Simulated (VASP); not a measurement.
# TiN (Fm-3m) in VASP: further runs, part 2 of 2

VASP 6.6.1.

## (4) Single point, PBE, collinear spin (9.96 Å³/atom)

This run uses another cell than the first one, of 9.96 Å³/atom.

Input file INCAR:

```
ALGO = Normal
EDIFF = 1E-6
ENCUT = 520
GGA = PE
ISIF = 2
ISMEAR = 0
ISPIN = 2
LASPH = True
LCHARG = False
LMAXMIX = 4
LORBIT = 11
LREAL = False
LWAVE = False
MAGMOM = 0.75 0
NBANDS = 20
NELM = 150
NUPDOWN = 0.75
PREC = Accurate
SIGMA = 0.15
```

Input file KPOINTS:

```
k-points
0
Gamma
  20 20 20
```

Input file POSCAR:

```
TiN
1.0
    0.0000000000      2.1512702067      2.1512702067
    2.1512702067      0.0000000000      2.1512702067
    2.1512702067      2.1512702067      0.0000000000
Ti N
1 1
Direct
    0.0000000000      0.0000000000      0.0000000000
    0.5000000000      0.5000000000      0.5000000000
```

Potentials or basis: VASP PAW PBE potentials, release 64 (Ti_sv, N).

Launch:

```console
$ cat potpaw_PBE.64/Ti_sv/POTCAR potpaw_PBE.64/N/POTCAR > POTCAR
$ mpirun -np 1 vasp_std > vasp.out
```

OUTCAR:

```text
EDIFF = 1E-6
   ENCUT = 520
   GGA = PE
   ISIF = 2
   ISMEAR = 0
   ISPIN = 2
   LASPH = True
   LORBIT = 11
   LREAL = False
   NELM = 150
   NUPDOWN = 0.75
   PREC = Accurate

 ion  position               nearest neighbor table
   1  0.000  0.000  0.000-   2 2.15   2 2.15   2 2.15   2 2.15   2 2.15   2 2.15
   2  0.500  0.500  0.500-   1 2.15   1 2.15   1 2.15   1 2.15   1 2.15   1 2.15

  LATTYP: Found a face centered cubic cell.
 ALAT       =     4.3025404134

  Lattice vectors:

 A1 = (   0.0000000000,   2.1512702067,   2.1512702067)
 A2 = (   2.1512702067,   0.0000000000,   2.1512702067)
 A3 = (   2.1512702067,   2.1512702067,   0.0000000000)

Analysis of symmetry for initial positions (statically):
=====================================================================
 Subroutine PRICEL returns:
 Original cell was already a primitive cell.

 Routine SETGRP: Setting up the symmetry group for a
 face centered cubic supercell.

 Subroutine GETGRP returns: Found 48 space group operations
 (whereof 48 operations were pure point group operations)
 out of a pool of 48 trial point group operations.

The static configuration has the point symmetry O_h .

Analysis of symmetry for dynamics (positions and initial velocities):
=====================================================================
 Subroutine PRICEL returns:
 Original cell was already a primitive cell.

 Routine SETGRP: Setting up the symmetry group for a
 face centered cubic supercell.

 Subroutine GETGRP returns: Found 48 space group operations
 (whereof 48 operations were pure point group operations)
 out of a pool of 48 trial point group operations.

The dynamic configuration has the point symmetry O_h .

Analysis of structural, dynamic, and magnetic symmetry:
=====================================================================
 Subroutine PRICEL returns:
 Original cell was already a primitive cell.

 Routine SETGRP: Setting up the symmetry group for a
 face centered cubic supercell.

 Subroutine GETGRP returns: Found 48 space group operations
 (whereof 48 operations were pure point group operations)
 out of a pool of 48 trial point group operations.

The overall configuration has the point symmetry O_h .

 Subroutine INISYM returns: Found 48 space group operations
 (whereof 48 operations are pure point group operations),
 and found     1 'primitive' translations

----------------------------------------------------------------------------------------

                                     Primitive cell

  volume of cell :      19.9120

  direct lattice vectors                    reciprocal lattice vectors
     0.000000000  2.151270207  2.151270207    -0.232420827  0.232420827  0.232420827
     2.151270207  0.000000000  2.151270207     0.232420827 -0.232420827  0.232420827
     2.151270207  2.151270207  0.000000000     0.232420827  0.232420827 -0.232420827

  length of vectors
     3.042355503  3.042355503  3.042355503     0.402564681  0.402564681  0.402564681

  position of ions in fractional coordinates (direct lattice)
     0.000000000  0.000000000  0.000000000
     0.500000000  0.500000000  0.500000000

  ion indices of the primitive-cell ions
[... 59 lines left out ...]
   total plane-waves  NPLWV =  13824
   dimension x,y,z NGX =    24 NGY =   24 NGZ =   24
   dimension x,y,z NGXF=    48 NGYF=   48 NGZF=   48
   ions per type =               1   1
   NGX,Y,Z   is equivalent  to a cutoff of  13.11, 13.11, 13.11 a.u.
   NGXF,Y,Z  is equivalent  to a cutoff of  26.23, 26.23, 26.23 a.u.
 SYSTEM =  unknown system
   PREC   = accura    normal or accurate (medium, high low for compatibility)
   ISTART =      0    job   : 0-new  1-cont  2-samecut
   ICHARG =      2    charge: 1-file 2-atom 10-const
   ISPIN  =      2    spin polarized calculation?
   LNONCOLLINEAR =      F non collinear calculations
   LSORBIT =      F    spin-orbit coupling
   LASPH  =      T    aspherical Exc in radial PAW
   ENCUT  =  520.0 eV  38.22 Ry    6.18 a.u.   5.66  5.66  5.66*2*pi/ulx,y,z
   NELM   =    150;   NELMIN=  2; NELMDL= -5     # of ELM steps
   EDIFF  = 0.1E-05   stopping-criterion for ELM
   LREAL  =      F    real-space projection
   EDIFFG = 0.1E-04   stopping-criterion for IOM
   NSW    =      0    number of steps for IOM
   IBRION =     -1    ionic relax: 0-MD 1-quasi-New 2-CG
   NFREE  =      0    steps in history (QN), initial steepest desc. (CG)
   ISIF   =      2    stress and relaxation
   ISYM   =      2    0-nonsym 1-usesym 2-fastsym
   POTIM  = 0.5000    time-step for ionic-motion
   TEBEG  =    0.0;   TEEND  =   0.0 temperature during run
   PSTRESS=    0.0 pullay stress
   NELECT =      17.0000    total number of electrons
   NUPDOWN=       0.7500    fix difference up-down
   EMIN   =  10.00;   EMAX   =-10.00  energy-range for DOS
   EFERMI =   0.00;   METHOD = LEGACY
   ISMEAR =     0;   SIGMA  =   0.15  broadening in eV -4-tet -1-fermi 0-gaus
   EFERMI_NEDOS =   21; number of points for ismear=-14 and -15
   IALGO  =     38    algorithm
   IMIX   =      4    mixing-type and parameters
     AMIX     =   0.40;   BMIX     =  1.00
     AMIX_MAG =   1.60;   BMIX_MAG =  1.00
  volume/ion in A,a.u.               =       9.96        67.19
  Fermi-wavevector in a.u.,A,eV,Ry     =   1.553053  2.934844 32.816878  2.411973
  Thomas-Fermi vector in A             =   2.657339
   LORBIT       =     11    0 simple, 1 ext, 2 COOP (PROOUT), +10 PAW based schemes
   GGA     = PE    functional components
   LHFCALC =     F    Hartree Fock is set to
   AEXX    =    0.0000 exact exchange contribution
   IVDW    =     0    specifies the selected vdW correction
   LEPSILON=     F    determine dielectric tensor
   LRPA    =     F    only Hartree local field effects (RPA)
 spin polarized calculation
 Gauss-broadening in eV      SIGMA  =   0.15
  energy-cutoff  :      520.00
  volume of cell :       19.91
 maximum number of plane-waves:       548
   NGX = 11   NGY = 11   NGZ = 11

 number of electron      17.0000002 magnetization       0.7500000

 Free energy of the ion-electron system (eV)
  ---------------------------------------------------
  ext. energy  EPLUGINS =         0.00000000
  ---------------------------------------------------
  free energy    TOTEN  =       -19.40430326 eV

  energy without entropy =      -19.39442991  energy(sigma->0) =      -19.39936659

 E-fermi :  10.0101     XC(G=0): -12.7646

 val. band max:       11.3235957421   @ k =  -0.3500   0.3000   0.0500
 cond. band min:      10.0307273743   @ k =   0.4500   0.3000   0.0500
 fundamental gap:     -1.2928683678
 Fermi energy:        11.3250022602

 spin component 1

 k-point     1 :       0.0000    0.0000    0.0000
  band No.  band energies     occupation
      1     -47.2253      1.00000
      2     -23.2410      1.00000
      3     -23.2410      1.00000
      4     -23.2410      1.00000
      5      -6.0195      1.00000
      6       8.8702      1.00000
[... 541 lines left out ...]
     19      33.6432      0.00000
     20      35.4286      0.00000

 [... further k-points ...]

 spin component 2

 k-point     1 :       0.0000    0.0000    0.0000
  band No.  band energies     occupation
      1     -46.6546      1.00000
      2     -22.6673      1.00000
      3     -22.6673      1.00000
      4     -22.6673      1.00000
      5      -5.8703      1.00000
      6       8.9460      1.00000
[... 541 lines left out ...]
     19      33.9966      0.00000
     20      35.7811      0.00000

 [... further k-points ...]
[... 5 lines left out ...]
  --------------------------------------------------------------------------------------
  -------------------------------------------------------------------------------------
  Total       -0.6679763     -0.6679763     -0.6679763      0.0000000      0.0000000      0.0000000
  in kB      -53.7473096    -53.7473096    -53.7473096      0.0000000      0.0000000      0.0000000
  external PRESSURE =     -53.7473096 kB  Pullay stress =       0.0000000 kB

 VOLUME and BASIS-vectors are now :
 -----------------------------------------------------------------------------
  energy-cutoff  :      520.00
  volume of cell :       19.91
      direct lattice vectors                 reciprocal lattice vectors
     0.000000000  2.151270207  2.151270207    -0.232420827  0.232420827  0.232420827
     2.151270207  0.000000000  2.151270207     0.232420827 -0.232420827  0.232420827
     2.151270207  2.151270207  0.000000000     0.232420827  0.232420827 -0.232420827

 POSITION                                       TOTAL-FORCE (eV/Angst)
 -----------------------------------------------------------------------------------
      0.00000      0.00000      0.00000         0.000000      0.000000      0.000000
      2.15127      2.15127      2.15127        -0.000000     -0.000000      0.000000
 -----------------------------------------------------------------------------------
    total drift:                                0.000000     -0.000000     -0.000000

  FREE ENERGIE OF THE ION-ELECTRON SYSTEM (eV)
  ---------------------------------------------------
  free  energy   TOTEN  =       -19.4043032619 eV

  energy  without entropy=      -19.3944299086  energy(sigma->0) =      -19.39936659

 total charge

# of ion       s       p       d       tot
------------------------------------------
    1        2.174   6.205   1.934  10.314
    2        1.244   2.485   0.000   3.729
--------------------------------------------------
tot          3.418   8.690   1.934  14.042

 magnetization (x)

# of ion       s       p       d       tot
------------------------------------------
    1        0.005   0.004   0.572   0.581
    2       -0.000   0.028   0.000   0.028
--------------------------------------------------
tot          0.005   0.033   0.572   0.609
```

OSZICAR:

```text
N       E                     dE             d eps       ncg     rms          rms(c)
DAV:   1     0.142776466621E+03    0.14278E+03   -0.76229E+03 20680   0.997E+02
DAV:   2    -0.154711119941E+02   -0.15825E+03   -0.14652E+03 20976   0.298E+02
DAV:   3    -0.242876059832E+02   -0.88165E+01   -0.86796E+01 25672   0.726E+01
DAV:   4    -0.244729215071E+02   -0.18532E+00   -0.18507E+00 23584   0.990E+00
DAV:   5    -0.244761323218E+02   -0.32108E-02   -0.32107E-02 24064   0.118E+00    0.174E+01
DAV:   6    -0.198251638644E+02    0.46510E+01   -0.84018E+00 29224   0.416E+01    0.732E+00
DAV:   7    -0.194499018746E+02    0.37526E+00   -0.14280E+00 24632   0.136E+01    0.474E+00
DAV:   8    -0.195626868079E+02   -0.11278E+00   -0.63428E-01 28344   0.104E+01    0.421E+00
DAV:   9    -0.194078462562E+02    0.15484E+00   -0.19298E-01 24300   0.614E+00    0.941E-01
DAV:  10    -0.194068507622E+02    0.99549E-03   -0.12603E-02 24340   0.969E-01    0.638E-01
DAV:  11    -0.194045979587E+02    0.22528E-02   -0.25940E-03 24784   0.663E-01    0.161E-01
DAV:  12    -0.194042986602E+02    0.29930E-03   -0.52887E-04 27924   0.258E-01    0.573E-02
DAV:  13    -0.194043035904E+02   -0.49303E-05   -0.70741E-05 22348   0.744E-02    0.341E-02
DAV:  14    -0.194043022071E+02    0.13833E-05   -0.77922E-06 25932   0.246E-02    0.615E-03
DAV:  15    -0.194043032101E+02   -0.10030E-05   -0.69046E-07 15756   0.944E-03    0.340E-03
DAV:  16    -0.194043032619E+02   -0.51827E-07   -0.37531E-07 10880   0.850E-03
   1 F= -.19404303E+02 E0= -.19399367E+02  d E =-.987335E-02  mag=     0.7500
```

stdout:

```text
POSCAR found type information on POSCAR TiN
 POSCAR found :  2 types and       2 ions
 scaLAPACK will be used
 LDA part: xc-table for (Slater+PW92), standard interpolation
 POSCAR, INCAR and KPOINTS ok, starting setup
 FFT: planning ... GRIDC
 FFT: planning ... GRID_SOFT
 FFT: planning ... GRID
 WAVECAR not read
 entering main loop
```

Run time: 1.9 min. Hardware: 1 thread of Intel Xeon Platinum 8488C (Sapphire Rapids), shared host; peak memory 0.27 GiB.

What came out:

| Item | Value |
| --- | --- |
| Free energy | -19.4043 eV |
| Pressure | -5.4 GPa |
| Net moment | 0.75 μB per cell |
| Site moments | Ti +0.58; N +0.03 μB |
| Valence electrons inside the program's atomic spheres | Ti 10.31; N 3.73 |

Caveat: the cell stands under tension; the total moment is fixed, so each spin has its own Fermi level and the state may be an excited one.

## (5) Single point, PBE, collinear spin (9.96 Å³/atom)

This run uses another cell than the first one, of 9.96 Å³/atom.

Input file INCAR:

```
  PREC = Accurate
  ENCUT = 520
  EDIFF = 1E-6
  ISMEAR = 0
  SIGMA = 0.15
  LREAL = F
  LASPH = T
  NELM = 150
  ALGO = Normal
  ISIF = 2
  LWAVE = F
  LCHARG = T
  ISPIN = 2
  MAGMOM = 1 0
  LORBIT = 11
  NUPDOWN = 1.0
  LMAXMIX = 4
  GGA = PE
  LELF = T
  LVHAR = T
  NBANDS = 20
```

Input file KPOINTS:

```
regular mesh
0
Gamma
  20 20 20
```

POSCAR is that of step 4.

Launch:

```console
$ cat potpaw_PBE.64/Ti_sv/POTCAR potpaw_PBE.64/N/POTCAR > POTCAR
$ mpirun -np 1 vasp_std > vasp.out
```

Wall time 2 min (1 thread of Intel Xeon Platinum 8488C (Sapphire Rapids), shared host); peak memory 0.26 GiB.

It converged, with:

| Quantity | Value |
| --- | --- |
| Free energy | -19.1760 eV |
| Pressure | -1.8 GPa |
| Net moment | 1.00 μB per cell |
| Site moments | Ti +0.76; N +0.04 μB |
| Valence electrons inside the program's atomic spheres | Ti 10.32; N 3.73 |

Caveat: the total moment is fixed, so each spin has its own Fermi level and the state may be an excited one.

## (6) Single point, PBE, collinear spin (9.57 Å³/atom)

Input file INCAR:

```
SYSTEM = TiN
PREC = Accurate ; ENCUT = 520
EDIFF = 1E-6 ; ISMEAR = 0
SIGMA = 0.15 ; LREAL = .FALSE.
LASPH = .TRUE. ; NELM = 150
ALGO = Normal ; ISIF = 2
LWAVE = .FALSE. ; LCHARG = .FALSE.
ISPIN = 2 ; MAGMOM = 0.75 0
LORBIT = 11 ; NUPDOWN = 0.75
LMAXMIX = 4 ; GGA = PE
NBANDS = 20
```

Input file KPOINTS:

```
Automatic mesh
0
G
  20 20 20
  0 0 0
```

Input file POSCAR:

```
TiN
1.0
    0.0000000000      2.1233168467      2.1233168467
    2.1233168467      0.0000000000      2.1233168467
    2.1233168467      2.1233168467      0.0000000000
Ti N
1 1
Direct
    0.0000000000      0.0000000000      0.0000000000
    0.5000000000      0.5000000000      0.5000000000
```

Potentials or basis: VASP PAW PBE potentials, release 64 (Ti_sv, N).

Launch:

```console
$ cat potpaw_PBE.64/Ti_sv/POTCAR potpaw_PBE.64/N/POTCAR > POTCAR
$ mpirun -np 1 vasp_std > vasp.out
```

Wall time 5.3 min (1 thread of Oxide Virtual Turin-like, shared host); peak memory 0.23 GiB.

The run converged. Its results:

```yaml
Free_energy: -19.4054 eV
Pressure: 4.9 GPa
Net_moment: 0.75 μB per cell
Site_moments: Ti +0.58; N +0.03 μB
Valence_electrons_inside_the_program's_atomic_spheres: Ti 10.38; N 3.76
```

Caveat: the cell stands under pressure; the total moment is fixed, so each spin has its own Fermi level and the state may be an excited one.

## (7) The runs side by side

```csv
fixed moment (μB),cell,pressure (GPa),moment (μB)
0.625,"a = 3.003 Å, angles 60.0°, 2 atoms",3.6,0.62
0.25,"a = 3.042 Å, angles 60.0°, 2 atoms",-9.0,0.25
0.75,"a = 3.042 Å, angles 60.0°, 2 atoms",-5.4,0.75
1.0,"a = 3.042 Å, angles 60.0°, 2 atoms",-1.8,1.00
0.75,"a = 3.003 Å, angles 60.0°, 2 atoms",4.9,0.75
```

Alike in all rows: task single point; level PBE; potentials or basis VASP PAW PBE potentials, release 64 (Ti_sv, N); spin collinear; k mesh 20 × 20 × 20; cutoff (eV) 520; smearing gaussian 0.15 eV.

Caveats: the total moment is fixed, so each spin has its own Fermi level and the state may be an excited one; the cell stands under pressure (at least some runs); the cell stands under tension (at least some runs).

Absolute energies hang on the potentials; compare differences alone.
